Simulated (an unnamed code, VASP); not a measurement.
# AlGa3N4: VASP beside the unnamed code

The input INCAR:

```
ALGO = Normal ; EDIFF = 1E-6
ENCUT = 520 ; GGA = PS
ISIF = 2 ; ISMEAR = 0
LASPH = T ; LCHARG = T
LELF = T ; LREAL = Auto
LVHAR = T ; LWAVE = F
NBANDS = 76 ; NELM = 80
PREC = Accurate ; SIGMA = 0.05
```

KPOINTS

```
k-points
0
Gamma
  8 5 3
```

POSCAR

```
AlGa3N4
1.0
    0.0000000000     -3.1649847989      0.0000000000
    0.0035856878      0.0000000000     -5.4784941327
   11.0347022307      0.0000000000      0.0007338858
Al Ga N
2 6 8
Direct
    0.5000000000      0.3327104476      0.7881749549
    0.5000000000      0.3326701997      0.3221586598
    0.5000000000      0.6650880596      0.0884576765
    0.5000000000      0.6651283076      0.5544739716
    0.0000000000      0.1684506360      0.0884160529
    0.0000000000      0.1684908840      0.5544323481
    0.0000000000      0.8338472649      0.3218130429
    0.0000000000      0.8338875129      0.7878293380
    0.5000000000      0.6599754481      0.8436613393
    0.5000000000      0.6599352002      0.3776450441
    0.0000000000      0.1736967232      0.8427186935
    0.0000000000      0.1736564753      0.3767023984
    0.0000000000      0.8337962357      0.1449980060
    0.0000000000      0.8338364837      0.6110143011
    0.5000000000      0.3327164517      0.1500257194
    0.5000000000      0.3327566997      0.6160420146
```

Input for the unnamed code:

```yaml
crystal:
  lattice:
    - [0.0, -3.1649847989, 0.0]
    - [0.0035856878, 0.0, -5.4784941327]
    - [11.0347022307, 0.0, 0.0007338858]
  atoms:
    - { symbol: Al, position: [0.5, 0.3327104476, 0.7881749549] }
    - { symbol: Al, position: [0.5, 0.3326701997, 0.3221586598] }
    - { symbol: Ga, position: [0.5, 0.6650880596, 0.0884576765] }
    - { symbol: Ga, position: [0.5, 0.6651283076, 0.5544739716] }
    - { symbol: Ga, position: [0.0, 0.168450636, 0.0884160529] }
    - { symbol: Ga, position: [0.0, 0.168490884, 0.5544323481] }
    - { symbol: Ga, position: [0.0, 0.8338472649, 0.3218130429] }
    - { symbol: Ga, position: [0.0, 0.8338875129, 0.787829338] }
    - { symbol: "N", position: [0.5, 0.6599754481, 0.8436613393] }
    - { symbol: "N", position: [0.5, 0.6599352002, 0.3776450441] }
    - { symbol: "N", position: [0.0, 0.1736967232, 0.8427186935] }
    - { symbol: "N", position: [0.0, 0.1736564753, 0.3767023984] }
    - { symbol: "N", position: [0.0, 0.8337962357, 0.144998006] }
    - { symbol: "N", position: [0.0, 0.8338364837, 0.6110143011] }
    - { symbol: "N", position: [0.5, 0.3327164517, 0.1500257194] }
    - { symbol: "N", position: [0.5, 0.3327566997, 0.6160420146] }
basis:
  ecutwfc: 420
kpoints:
  mp_grid: { grid: [8, 5, 3] }
hamiltonian:
  xc: pbesol
scf:
  occupations: { method: gaussian, width: 0.05 }
output:
  forces: true
  stress: true
  eigenvalues: true
```

Alike in both runs: task single point; functional PBEsol; k mesh 8 × 5 × 3; occupations gaussian, width 0.05 eV; no spin polarisation.

```csv
,VASP,unnamed code
version,VASP 6.6.1,unnamed code
potentials or method,"VASP PAW PBE potentials, release 64 (Al, Ga_d, N)","scalar-relativistic, plane waves, PAW"
plane-wave cutoff (eV),520,420
valence electrons in the cell,124,124
```

```csv
,VASP,unnamed code,unnamed code less VASP
gap on the k mesh at the Fermi level (eV),0.51,0.50,-0.013
least direct gap on the mesh (eV),0.51,0.50,-0.013
pressure (GPa),-4.0,-3.9,+0.17
"traceless stress, the component that is largest in VASP (GPa)",-5.91,-5.87,+0.044
rms of the force components (eV/Å),0.617,0.619,+0.0014
```

VASP's potentials were made for PBE, not for PBEsol. Atom by atom the forces differ by 0.004 eV/Å (rms over components).

How long it took:

- unnamed code: 37 s of wall time on 2 threads of an Arm Neoverse V2, started by `dft run input.yaml --threads 2 --pin off --max-ram 5120MiB --backend cpu --events-out ev --progress --plain --runs-dir out`.

Each run was timed once on a shared host, so it is rough. A run may also have computed things that aren't shown. The unnamed code was a development build. These times show the scale of the cost.
